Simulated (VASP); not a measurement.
## Hg2O: single point with PBE

The system is Hg2O.

```
CELL_PARAMETERS angstrom
5.00632 0.00000 0.00000
-2.50316 4.33560 0.00000
0.00000 0.00000 8.14780
ATOMIC_POSITIONS crystal
Hg 0.00000 0.00000 0.00000
Hg 0.00000 0.00000 0.50000
Hg 0.66667 0.33333 0.25000
Hg 0.33333 0.66667 0.75000
O 0.00000 0.00000 0.25000
O 0.00000 0.00000 0.75000
```

The cell was generated, and may not be a known phase.

```
Program                : VASP 6.6.1
Task                   : single point
Functional             : PBE
Potentials or basis    : VASP PAW PBE potentials, release 64 (Hg, O)
Cutoff                 : 600 eV
k mesh                 : 3 × 3 × 2
Occupations            : gaussian, width 0.15 eV
Spin                   : no spin polarisation
Dipole correction      : no
Further INCAR settings : ALGO = Normal; EDIFF = 1e-06; NBANDS = 39
```

| Property | Result |
| --- | --- |
| Pressure | 1.1 GPa |
| Band gap on the k mesh | zero (filled and empty bands overlap) |

Stress tensor (GPa, compression positive):
```
0.63 0.00 0.00
0.00 0.63 0.00
0.00 0.00 2.15
```

Levels at points of the mesh, in eV from the Fermi level:
| k point | band 26 | band 27 | band 28 | band 29 | band 30 | band 31 | band 32 | band 33 | band 34 | band 35 |
| --- | --- | --- | --- | --- | --- | --- | --- | --- | --- | --- |
| (0.00, 0.00, 0.00) | -2.14 | -2.14 | -1.97 | -0.96 | -0.96 | 1.51 | 2.84 | 5.60 | 5.60 | 5.61 |
| (0.00, 0.00, 0.50) | -1.80 | -1.57 | -1.57 | -1.57 | -1.57 | 2.43 | 2.43 | 5.46 | 5.46 | 5.46 |

It took 60 s on 1 thread of Intel Xeon 8481C, on a shared host, peak memory 0.33 GiB.

Caveat: the k points lie up to 0.48 Å⁻¹ apart; semilocal functionals underestimate gaps, and a narrow one can read as zero; spin-orbit coupling is left out, which moves the levels of the heavy elements.
